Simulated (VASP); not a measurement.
SbAsO, 6 atoms in the cell. Symmetry: P4/nmm, No. 129, tetragonal system. Conventional cell: a = 3.568 Å, b = 3.568 Å, c = 8.179 Å, α = 90.00°, β = 90.00°, γ = 90.00°. Within 2.8 Å of Sb (site symmetry 4mm) lie 4 O at 2.09 Å. O (site symmetry -4m2) has 4 Sb at 2.09 Å and 4 O at 2.52 Å within 2.8 Å. Within 4.0 Å of As (site symmetry 4mm) lie 5 Sb at 3.01 to 3.83 Å and 4 O at 3.26 Å and 8 As at 3.57 to 3.70 Å. 

| Item | Value |
| --- | --- |
| Program | VASP 6.6.1 |
| Task | single point |
| Functional | PBE |
| Potentials or basis | VASP PAW PBE potentials, release 64 (Sb, O, As) |
| Cutoff | 520 eV |
| k mesh | 9 × 9 × 4 |
| Occupations | fermi-dirac, width 0.1 eV |
| Spin | no spin polarisation |
| Dipole correction | no |
| k mesh for the DOS | 14 × 14 × 6 |
| Occupations for the DOS | tetrahedron |
| Further INCAR settings | ALGO = Normal; EDIFF = 1e-06; NBANDS = 25 |

Potentials or basis: VASP PAW PBE potentials, release 64 (Sb, O, As).

Command:

```sh
$ cat potpaw_PBE.64/Sb/POTCAR potpaw_PBE.64/O/POTCAR potpaw_PBE.64/As/POTCAR > POTCAR
$ cp INCAR.step1 INCAR
$ cp KPOINTS.step1 KPOINTS
$ mpirun -np 1 vasp_std > vasp.out
$ cp INCAR.step2 INCAR
$ cp KPOINTS.step2 KPOINTS
$ mpirun -np 1 vasp_std > vasp.out
```

Hardware: 1 thread of Intel Xeon 8481C, on a shared host.

Problem. How long does it take, and how much memory?

Solution. It took 6.2 min on 1 thread of Intel Xeon 8481C, with other jobs on the host, peak memory 0.47 GiB. Counts: k points 144.
